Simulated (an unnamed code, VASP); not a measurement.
# Two plane-wave programs on Te2Mo

```xyz
6
Lattice="-3.5635 0.0000 0.0000 -1.7818 -3.0861 0.0000 -1.0691 0.0000 14.7262" Properties=species:S:1:pos:R:3 pbc="T T T"
Te   -1.7818   -1.0287    9.2552
Te   -3.5635   -2.0574    1.8921
Te   -1.7818   -1.0287   12.8341
Te   -3.5635   -2.0574    5.4710
Mo   -1.7818   -1.0287    3.6816
Mo   -3.5635   -2.0574   11.0447
```

Alike in both runs: task single point; functional r2SCAN; k mesh 9 × 9 × 2; occupations gaussian, width 0.05 eV; no spin polarisation.

|  | VASP | unnamed code |
| --- | --- | --- |
| version | VASP 6.6.1 | unnamed code |
| potentials or method | VASP PAW PBE potentials, release 64 (Te, Mo_sv) | scalar-relativistic, plane waves, PAW |
| plane-wave cutoff (eV) | 550 | 500 |
| valence electrons in the cell | 52 | 92 |

VASP gave:

| Property | Result |
| --- | --- |
| gap on the k mesh at the Fermi level (eV) | 1.04 |
| least direct gap on the mesh (eV) | 1.07 |
| pressure (GPa) | 0.3 |
| traceless stress, the component that is largest in VASP (GPa) | 0.30 |
| rms of the force components (eV/Å) | 0.029 |

Question: Which values does the unnamed code return?

Answer: gap on the k mesh at the Fermi level (eV): 1.04; least direct gap on the mesh (eV): 1.07; pressure (GPa): 0.2; traceless stress, the component that is largest in VASP (GPa): 0.25; rms of the force components (eV/Å): 0.034.

VASP's potentials were made for PBE, not for r2SCAN. Atom by atom the forces differ by 0.012 eV/Å (rms over components). VASP's potentials hold 52 valence electrons a cell and the unnamed code's 92, so a difference there can come from the potentials and not from the codes.

Neither program's run includes spin-orbit coupling.

Cost of the runs:

- unnamed code: 63 s of wall time on 2 threads of an Intel Xeon at 2.5 GHz (Skylake/Cascade Lake), started by `dft run input.yaml --threads 2 --pin off --max-ram 5120MiB --backend cpu --events-out ev --progress --plain --runs-dir out`.

Each run was timed once on a shared host, so it is rough. A time includes anything else that the run computed. The unnamed code was a development build. These times show the scale of the cost.
